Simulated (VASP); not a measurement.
# Cu (Cmcm) in VASP: single point with PBEsol-based screened hybrid with 25 % exact exchange

Aim: the single point of Cu with PBEsol-based screened hybrid with 25 % exact exchange.

Program: VASP 6.6.1. These are calculated values, not measurements. Logs are shortened: lines on timing, memory, paths and dates and some standing lists are left out, and cuts for length are marked.

## Step 1: The cell of the first run

The structure is orthorhombic, space group Cmcm (No. 63). Conventional cell: a = 2.410 Å, b = 8.061 Å, c = 2.475 Å, α = 90.00°, β = 90.00°, γ = 90.00°. Within 3.2 Å of Cu (site symmetry m2m) lie 10 Cu at 2.41 to 2.55 Å.

## Step 2: Single point, PBEsol-based screened hybrid with 25 % exact exchange

POSCAR reads:

```
Cu
1.0
    1.2047686733     -4.0304876995      0.0000000000
    1.2047686733      4.0304876995      0.0000000000
    0.0000000000      0.0000000000      2.4752851854
Cu
2
Direct
    0.8667706660      0.1332293340      0.7500000000
    0.1332293340      0.8667706660      0.2500000000
```

INCAR.step1 reads:

```
PREC = Accurate
ENCUT = 520
EDIFF = 1E-5
ISMEAR = -1
SIGMA = 0.05
LREAL = F
LASPH = T
NELM = 60
ALGO = Normal
ISIF = 2
LWAVE = T
GGA = PE
NBANDS = 18
KPAR = 2
```

INCAR.step2 reads:

```
PREC = Accurate
ENCUT = 520
EDIFF = 1E-6
ISMEAR = -1
SIGMA = 0.05
LREAL = F
LASPH = T
NELM = 60
ALGO = Normal
ISIF = 2
LWAVE = F
LCHARG = T
GGA = PS
LHFCALC = T
AEXX = 0.25
HFSCREEN = 0.207
PRECFOCK = Normal
LVHAR = T
ISTART = 1
NBANDS = 18
KPAR = 2
```

KPOINTS reads:

```
regular mesh
0
Gamma
  6 6 6
```

Potentials or basis: VASP PAW PBE potentials, release 64 (Cu).

Run with:

```
$ cat potpaw_PBE.64/Cu/POTCAR > POTCAR
$ cp INCAR.step1 INCAR
$ mpirun -np 2 vasp_std > vasp.out
$ cp INCAR.step2 INCAR
$ mpirun -np 2 vasp_std > vasp.out
```

OUTCAR:

```text
PREC = Accurate
   ENCUT = 520
   EDIFF = 1E-6
   ISMEAR = -1
   LREAL = F
   LASPH = T
   NELM = 60
   ISIF = 2
   GGA = PS
   LHFCALC = T
   AEXX = 0.25
   HFSCREEN = 0.207
   PRECFOCK = Normal
   ISTART = 1

 ion  position               nearest neighbor table
   1  0.867  0.133  0.750-   2 2.48   2 2.48   2 2.55   2 2.55   2 2.55   2 2.55
   2  0.133  0.867  0.250-   1 2.48   1 2.48   1 2.55   1 2.55   1 2.55   1 2.55

  LATTYP: Found a base centered orthorhombic cell.
 ALAT       =     2.4095373466
 B/A-ratio  =     3.3454453032
 C/A-ratio  =     1.0272864992

  Lattice vectors:

 A1 = (   1.2047686733,  -4.0304876995,   0.0000000000)
 A2 = (   1.2047686733,   4.0304876995,   0.0000000000)
 A3 = (   0.0000000000,   0.0000000000,   2.4752851854)

Analysis of symmetry for initial positions (statically):
=====================================================================
 Subroutine PRICEL returns:
 Original cell was already a primitive cell.

 Routine SETGRP: Setting up the symmetry group for a
 base centered orthorhombic supercell.

 Subroutine GETGRP returns: Found  8 space group operations
 (whereof  4 operations were pure point group operations)
 out of a pool of  8 trial point group operations.

The static configuration has the point symmetry C_2h.
 The point group associated with its full space group is D_2h.

Analysis of symmetry for dynamics (positions and initial velocities):
=====================================================================
 Subroutine PRICEL returns:
 Original cell was already a primitive cell.

 Routine SETGRP: Setting up the symmetry group for a
 base centered orthorhombic supercell.

 Subroutine GETGRP returns: Found  8 space group operations
 (whereof  4 operations were pure point group operations)
 out of a pool of  8 trial point group operations.

The dynamic configuration has the point symmetry C_2h.
 The point group associated with its full space group is D_2h.

 Subroutine INISYM returns: Found  8 space group operations
 (whereof  4 operations are pure point group operations),
 and found     1 'primitive' translations

----------------------------------------------------------------------------------------

                                     Primitive cell

  volume of cell :      24.0390

  direct lattice vectors                    reciprocal lattice vectors
     1.204768673 -4.030487700  0.000000000     0.415017431 -0.124054466  0.000000000
     1.204768673  4.030487700  0.000000000     0.415017431  0.124054466  0.000000000
     0.000000000  0.000000000  2.475285185     0.000000000  0.000000000  0.403993853

  length of vectors
     4.206696881  4.206696881  2.475285185     0.433161608  0.433161608  0.403993853

  position of ions in fractional coordinates (direct lattice)
     0.866770666  0.133229334  0.750000000
     0.133229334  0.866770666  0.250000000

  ion indices of the primitive-cell ions
   primitive index   ion index
                 1           1
                 2           2

----------------------------------------------------------------------------------------

 KPOINTS: regular mesh

Automatic generation of k-mesh.
 Grid dimensions read from file:
 generate k-points for:    6    6    6

 Generating k-lattice:

  Cartesian coordinates                     Fractional coordinates (reciprocal lattice)
     0.069169572 -0.020675744  0.000000000     0.166666667 -0.000000000  0.000000000
     0.069169572  0.020675744  0.000000000    -0.000000000  0.166666667  0.000000000
     0.000000000  0.000000000  0.067332309     0.000000000  0.000000000  0.166666667

  Length of vectors
     0.072193601  0.072193601  0.067332309

  Shift w.r.t. Gamma in fractional coordinates (k-lattice)
     0.000000000  0.000000000  0.000000000

 Subroutine IBZKPT returns following result:
 ===========================================

 Found     52 irreducible k-points:

 Following reciprocal coordinates:
            Coordinates               Weight
  0.000000  0.000000  0.000000      1.000000
  0.166667  0.000000  0.000000      4.000000
  0.333333  0.000000  0.000000      4.000000
  0.500000  0.000000  0.000000      2.000000
  0.166667  0.166667  0.000000      2.000000
  0.333333  0.166667  0.000000      4.000000
[... 16 lines left out ...]
  0.333333  0.333333  0.166667      4.000000
  0.500000  0.333333  0.166667      8.000000
 [... further k-points ...]
   k-points           NKPTS =     52   k-points in BZ     NKDIM =    216   number of bands    NBANDS=     18
   number of dos      NEDOS =    301   number of ions     NIONS =      2
   total plane-waves  NPLWV =  18432
   dimension x,y,z NGX =    32 NGY =   32 NGZ =   18
   dimension x,y,z NGXF=    64 NGYF=   64 NGZF=   36
   ions per type =               2
   NGX,Y,Z   is equivalent  to a cutoff of  12.65, 12.65, 12.09 a.u.
   NGXF,Y,Z  is equivalent  to a cutoff of  25.29, 25.29, 24.18 a.u.
 SYSTEM =  unknown system
   PREC   = accura    normal or accurate (medium, high low for compatibility)
   ISTART =      1    job   : 0-new  1-cont  2-samecut
   ICHARG =      0    charge: 1-file 2-atom 10-const
   ISPIN  =      1    spin polarized calculation?
   LNONCOLLINEAR =      F non collinear calculations
   LSORBIT =      F    spin-orbit coupling
   LASPH  =      T    aspherical Exc in radial PAW
   ENCUT  =  520.0 eV  38.22 Ry    6.18 a.u.   7.82  7.82  4.60*2*pi/ulx,y,z
   NELM   =     60;   NELMIN=  2; NELMDL=  0     # of ELM steps
   EDIFF  = 0.1E-05   stopping-criterion for ELM
   LREAL  =      F    real-space projection
   EDIFFG = 0.1E-04   stopping-criterion for IOM
   NSW    =      0    number of steps for IOM
   IBRION =     -1    ionic relax: 0-MD 1-quasi-New 2-CG
   NFREE  =      0    steps in history (QN), initial steepest desc. (CG)
   ISIF   =      2    stress and relaxation
   ISYM   =      3    0-nonsym 1-usesym 2-fastsym
   POTIM  = 0.5000    time-step for ionic-motion
   TEBEG  =    0.0;   TEEND  =   0.0 temperature during run
   PSTRESS=    0.0 pullay stress
   NELECT =      22.0000    total number of electrons
   NUPDOWN=      -1.0000    fix difference up-down
   EMIN   =  10.00;   EMAX   =-10.00  energy-range for DOS
   EFERMI =   0.00;   METHOD = LEGACY
   ISMEAR =    -1;   SIGMA  =   0.05  broadening in eV -4-tet -1-fermi 0-gaus
   EFERMI_NEDOS =   21; number of points for ismear=-14 and -15
   IALGO  =     38    algorithm
   IMIX   =      1    mixing-type and parameters
     AMIX     =   0.40;   BMIX     =  1.00
     AMIX_MAG =   1.60;   BMIX_MAG =  1.00
  volume/ion in A,a.u.               =      12.02        81.11
  Fermi-wavevector in a.u.,A,eV,Ry     =   1.589438  3.003602 34.372572  2.526313
  Thomas-Fermi vector in A             =   2.688287
   LORBIT       =      0    0 simple, 1 ext, 2 COOP (PROOUT), +10 PAW based schemes
   GGA     = PS    functional components
   LHFCALC =     T    Hartree Fock is set to
   PRECFOCK=normal    Normal, Fast or Accurate (Low or Medium for compatibility)
   ENCUT4O =  -1.0   cutoff for four orbital integrals eV
   NKREDX  =     1    reduce k-point grid by
   NKREDY  =     1    reduce k-point grid by
   NKREDZ  =     1    reduce k-point grid by
   AEXX    =    0.2500 exact exchange contribution
   HFSCREEN=    0.2070 screening length (either q_TF or 0.3 A-1)
   HFSCREENC=   0.2070 screening length for correlation (either q_TF or 0.3 A-1)
   ENCUTFOCK=  -1.0 apply spherical cutoff to Coloumb kernel
   IVDW    =     0    specifies the selected vdW correction
   LEPSILON=     F    determine dielectric tensor
   LRPA    =     F    only Hartree local field effects (RPA)
 non-spin polarized calculation
  energy-cutoff  :      520.00
  volume of cell :       24.04
 maximum number of plane-waves:       678
  NGX = 24; NGY = 24; NGZ = 14

 number of electron      21.9999981 magnetization

 Free energy of the ion-electron system (eV)
  ---------------------------------------------------
  ext. energy  EPLUGINS =         0.00000000
  ---------------------------------------------------
  free energy    TOTEN  =        -7.78730052 eV

  energy without entropy =       -7.78157104  energy(sigma->0) =       -7.78443578

 E-fermi :   6.8774     XC(G=0): -10.3469

 val. band max:        6.8384057725   @ k =   0.0000   0.0000   0.0000
 cond. band min:       6.9130944809   @ k =  -0.3333   0.1667   0.1667
 fundamental gap:      0.0746887084
 Fermi energy:         6.8774026144

 k-point     1 :       0.0000    0.0000    0.0000
  band No.  band energies     occupation
      1      -3.2413      2.00000
      2       0.5905      2.00000
      3       1.2788      2.00000
      4       1.7381      2.00000
      5       2.5629      2.00000
      6       2.7629      2.00000
[... 10 lines left out ...]
     17      28.1883      0.00000
     18      30.4522      0.00000

 k-point     2 :       0.1667    0.0000    0.0000
  band No.  band energies     occupation
      1      -2.3358      2.00000
      2       0.8665      2.00000
      3       1.6360      2.00000
      4       2.0576      2.00000
      5       2.6551      2.00000
      6       2.6558      2.00000
[... 10 lines left out ...]
     17      28.9794      0.00000
     18      31.8816      0.00000

 k-point     3 :       0.3333    0.0000    0.0000
  band No.  band energies     occupation
      1      -0.1727      2.00000
      2       1.1580      2.00000
      3       1.6724      2.00000
      4       2.2795      2.00000
      5       2.6020      2.00000
      6       2.7791      2.00000
[... 10 lines left out ...]
     17      29.0252      0.00000
     18      29.8708      0.00000

 k-point     4 :       0.5000    0.0000    0.0000
  band No.  band energies     occupation
      1       0.7847      2.00000
      2       0.9010      2.00000
      3       1.8037      2.00000
      4       2.4223      2.00000
      5       2.7809      2.00000
      6       2.7992      2.00000
[... 375 lines left out ...]
      4       1.8500      2.00000
      5       2.3858      2.00000
      6       2.9012      2.00000
[... 10 lines left out ...]
     17      29.9774      0.00000
     18      30.2252      0.00000

 k-point    23 :       0.3333    0.3333    0.1667
  band No.  band energies     occupation
      1       1.0160      2.00000
      2       1.0246      2.00000
      3       1.9300      2.00000
      4       2.2316      2.00000
      5       2.4546      2.00000
      6       2.5898      2.00000
[... 10 lines left out ...]
     17      23.9577      0.00000
     18      26.0331      0.00000

 k-point    24 :       0.5000    0.3333    0.1667
  band No.  band energies     occupation
      1      -0.1471      2.00000
      2       0.9741      2.00000
      3       1.5623      2.00000
      4       1.9309      2.00000
      5       2.1760      2.00000
      6       2.5778      2.00000
[... 10 lines left out ...]
     17      25.8001      0.00000
     18      27.6027      0.00000

 [... further k-points ...]
[... 5 lines left out ...]
  --------------------------------------------------------------------------------------
  -------------------------------------------------------------------------------------
  Total        0.0487507      0.0380666      0.0537232      0.0000000      0.0000000      0.0000000
  in kB        3.2491879      2.5371056      3.5805987      0.0000000      0.0000000      0.0000000
  external PRESSURE =       3.1222974 kB  Pullay stress =       0.0000000 kB

 VOLUME and BASIS-vectors are now :
 -----------------------------------------------------------------------------
  energy-cutoff  :      520.00
  volume of cell :       24.04
      direct lattice vectors                 reciprocal lattice vectors
     1.204768673 -4.030487700  0.000000000     0.415017431 -0.124054466  0.000000000
     1.204768673  4.030487700  0.000000000     0.415017431  0.124054466  0.000000000
     0.000000000  0.000000000  2.475285185     0.000000000  0.000000000  0.403993853

 POSITION                                       TOTAL-FORCE (eV/Angst)
 -----------------------------------------------------------------------------------
      1.20477     -2.95653      1.85646         0.000000     -0.004705     -0.000000
      1.20477      2.95653      0.61882         0.000000      0.004705      0.000000
 -----------------------------------------------------------------------------------
    total drift:                               -0.000000     -0.000000     -0.000000

  FREE ENERGIE OF THE ION-ELECTRON SYSTEM (eV)
  ---------------------------------------------------
  free  energy   TOTEN  =        -7.7873005189 eV

  energy  without entropy=       -7.7815710448  energy(sigma->0) =       -7.78443578
```

Run time: 59 min. Hardware: 2 MPI ranks of Intel Xeon Platinum 8488C (Sapphire Rapids), shared host; peak memory 0.26 GiB.

Results:

* Free energy: -7.7873 eV
* Pressure: 0.3 GPa
* Largest force: 0.005 eV/Å
* Band gap on the k mesh: zero (bands 11 and 12 overlap by 7.50 eV)

Forces in eV/Å, atoms in the order of the input:
```
Cu   0.000 -0.005  0.000
Cu   0.000  0.005  0.000
```

Levels at points of the mesh, in eV from the Fermi level:
```csv
k point,band 9,band 10,band 11,band 12,band 13,band 14
"(0.00, 0.00, 0.00)",-3.14,-2.99,-2.55,-0.04,5.37,16.16
"(0.50, 0.00, 0.00)",-3.41,-2.84,-0.71,1.74,3.28,7.88
"(0.50, 0.50, 0.00)",-3.49,-3.23,-2.91,-2.78,14.47,16.12
"(0.00, 0.00, 0.50)",-2.99,-2.99,-0.23,-0.23,9.07,9.07
"(0.50, 0.00, 0.50)",-2.25,-2.25,4.62,4.62,8.60,8.60
"(0.50, 0.50, 0.50)",-2.66,-2.66,-0.93,-0.93,4.40,4.40
```

Caveat: the k points lie up to 0.45 Å⁻¹ apart, too coarse for converged energies and pressures of a metal; the PAW data sets were made with another functional, which shifts forces and pressure a little.

The gap in the log of VASP goes by the Fermi energy; the results here count the filled bands.